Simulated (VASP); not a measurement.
Write the native input for VASP 6.6.1 that does the following.

```yaml
Task: single point
Functional: PBE
Dispersion: D3(BJ)
Potentials_or_basis: VASP PAW PBE potentials, release 64 (C, O)
Cutoff: 520 eV
k_mesh: 4 × 4 × 1
Occupations: gaussian, width 0.05 eV
Spin: no spin polarisation
Dipole_correction: yes
Further_INCAR_settings: LREAL = Auto; ALGO = Normal; EDIFF = 1e-06; NBANDS = 112
```

The structure of C41O lies in POSCAR:

```
C41O
1.0
    7.2946484380      0.0000000000      0.0000000000
   -3.3317658956      7.8620301879      0.0000000000
    0.0000000000      0.0000000000     23.5809581711
C O
41 1
Direct
    0.2500899670      0.1666966556      0.1696283913
    0.2500899670      0.6666966556      0.1696283913
    0.7500899670      0.1666966556      0.1696283913
    0.7500899670      0.6666966556      0.1696283913
    0.2499100331      0.3333033444      0.1696283913
    0.2499100331      0.8333033444      0.1696283913
    0.7499100330      0.3333033444      0.1696283913
    0.7499100331      0.8333033444      0.1696283913
    0.2500899670      0.4166966557      0.2218942371
    0.2500899670      0.9166966557      0.2218942371
    0.7500899670      0.4166966557      0.2218942371
    0.7500899670      0.9166966557      0.2218942371
    0.2499100331      0.0833033444      0.2218942371
    0.2499100331      0.5833033444      0.2218942371
    0.7499100331      0.0833033444      0.2218942371
    0.7499100331      0.5833033444      0.2218942371
    0.2500106166      0.1676584830      0.2741412246
    0.2500106166      0.6676584830      0.2741412246
    0.7500106166      0.1676584830      0.2741412246
    0.7500106166      0.6676584830      0.2741412246
    0.2499893834      0.3323415170      0.2741412246
    0.2499893834      0.8323415170      0.2741412246
    0.7499893834      0.3323415170      0.2741412246
    0.7499893834      0.8323415170      0.2741412246
    0.2500643137      0.4183240206      0.3266192408
    0.2500643137      0.9183240206      0.3266192408
    0.7500643137      0.4183240206      0.3266192408
    0.7500643137      0.9183240206      0.3266192408
    0.2499356863      0.0816759794      0.3266192408
    0.2499356863      0.5816759794      0.3266192408
    0.7499356863      0.0816759794      0.3266192408
    0.7499356863      0.5816759794      0.3266192408
    0.2498811848      0.1772167637      0.3744953071
    0.2498811848      0.6772167637      0.3744953071
    0.7498811848      0.1772167637      0.3744953071
    0.7498811848      0.6772167637      0.3744953071
    0.2501188152      0.3227832363      0.3744953071
    0.2501188152      0.8227832363      0.3744953071
    0.7501188152      0.3227832363      0.3744953071
    0.7501188152      0.8227832363      0.3744953071
    0.2498811848      0.5522167637      0.5377626337
    0.2498811848      0.5522167637      0.4889944712
```

These files were run (other wordings do the same):

INCAR

```
PREC = Accurate
ENCUT = 520
EDIFF = 1E-6
ISMEAR = 0
SIGMA = 0.05
LREAL = Auto
LASPH = T
NELM = 60
ALGO = Normal
ISIF = 2
LWAVE = F
LCHARG = F
LDIPOL = T
IDIPOL = 3
DIPOL = 0.5 0.5 0.285
GGA = PE
IVDW = 12
NBANDS = 112
LUSENCCL = F
```

KPOINTS

```
regular mesh
0
Gamma
  4 4 1
```

Potentials or basis: VASP PAW PBE potentials, release 64 (C, O).

The run is started by

```console
$ cat potpaw_PBE.64/C/POTCAR potpaw_PBE.64/O/POTCAR > POTCAR
$ mpirun -np 1 vasp_std > vasp.out
```

It gave:

```
Largest force              : 6.698 eV/Å
Band gap on the k mesh     : 0.01 eV (least direct gap 0.03 eV)
Dispersion energy per atom : -0.113 eV
```

Run time: 4.1 min on 1 × NVIDIA H100 80GB with 1 thread of AMD EPYC 7R13 Processor (Zen 3), on a shared host, peak memory 2.4 GiB.
